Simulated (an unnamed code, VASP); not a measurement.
**SnO in VASP and in the unnamed code**

INCAR

```
PREC     = Accurate       # precision mode
ENCUT    = 600            # plane-wave cutoff, eV
EDIFF    = 1E-6           # SCF threshold, eV
ISMEAR   = 0              # smearing method
SIGMA    = 0.15           # smearing width, eV
LREAL    = F              # projectors in reciprocal space
LASPH    = T              # aspherical terms in the spheres
NELM     = 120            # most SCF steps
ALGO     = Normal         # electronic algorithm
ISIF     = 2              # what is computed and relaxed
LWAVE    = F              # write WAVECAR
LCHARG   = T              # write CHGCAR
GGA      = PS             # functional
IVDW     = 12             # dispersion correction
LELF     = T              # ELF
LVHAR    = T            
NBANDS   = 28             # bands
GGA_COMPAT= F
```

Contents of KPOINTS:

```
Automatic mesh
0
Gamma
  12 12 10
```

The input POSCAR:

```
SnO
1.0
    3.7703910616      0.0000000000      0.0000000000
    0.0000000000      3.7703910616      0.0471298883
    0.0000000000      0.0570421286      4.5633702865
Sn O
2 2
Direct
    0.0000000000      0.5000000000      0.2532585894
    0.5000000000      0.0000000000      0.7467414106
    0.0000000000      0.0000000000      0.0000000000
    0.5000000000      0.5000000000      0.0000000000
```

Input for the unnamed code:

```yaml
crystal:
  lattice:
    - [3.7703910616, 0.0, 0.0]
    - [0.0, 3.7703910616, 0.0471298883]
    - [0.0, 0.0570421286, 4.5633702865]
  atoms:
    - { symbol: Sn, position: [0.0, 0.5, 0.2532585894] }
    - { symbol: Sn, position: [0.5, 0.0, 0.7467414106] }
    - { symbol: O, position: [0.0, 0.0, 0.0] }
    - { symbol: O, position: [0.5, 0.5, 0.0] }
basis:
  ecutwfc: 420
kpoints:
  mp_grid: { grid: [12, 12, 10] }
hamiltonian:
  xc: pbesol
  dispersion: d3bj
scf:
  occupations: { method: gaussian, width: 0.15 }
output:
  forces: true
  stress: true
  eigenvalues: true
```

Change from the starting cell: strain +0.0250 x Voigt [0, 0, 0, 1, 0, 0], atoms carried along.

Alike in both runs: task single point; functional PBEsol; dispersion D3(BJ); k mesh 12 × 12 × 10; occupations gaussian, width 0.15 eV; no spin polarisation.

|  | VASP | unnamed code |
| --- | --- | --- |
| version | VASP 6.6.1 | unnamed code |
| potentials or method | VASP PAW PBE potentials, release 64 (Sn_d, O) | scalar-relativistic, plane waves, PAW |
| plane-wave cutoff (eV) | 600 | 420 |
| valence electrons in the cell | 40 | 40 |

The unnamed code gave:

| Property | Result |
| --- | --- |
| gap on the k mesh at the Fermi level (eV) | none |
| pressure (GPa) | 0.0 |
| traceless stress, the component that is largest in VASP (GPa) | -1.58 |
| rms of the force components (eV/Å) | 0.071 |

Problem. Estimate VASP's values.

Solution. gap on the k mesh at the Fermi level (eV): none; pressure (GPa): 0.3; traceless stress, the component that is largest in VASP (GPa): -1.62; rms of the force components (eV/Å): 0.085.

VASP's potentials were made for PBE, not for PBEsol. Atom by atom the forces differ by 0.035 eV/Å (rms over components). A gap of «none» marks a metal or a gap that the smearing closes.

Time and hardware:

- unnamed code: 16 s of wall time on 1 thread of an Intel Xeon 6975P-C (Granite Rapids), started by `dft run input.yaml --threads 1 --pin off --max-ram 2560MiB --backend cpu --events-out ev --progress --plain --runs-dir out`.

Each time is that of a single run on a shared host, so it is rough. A time includes anything else that the run computed. The unnamed code was a development build.
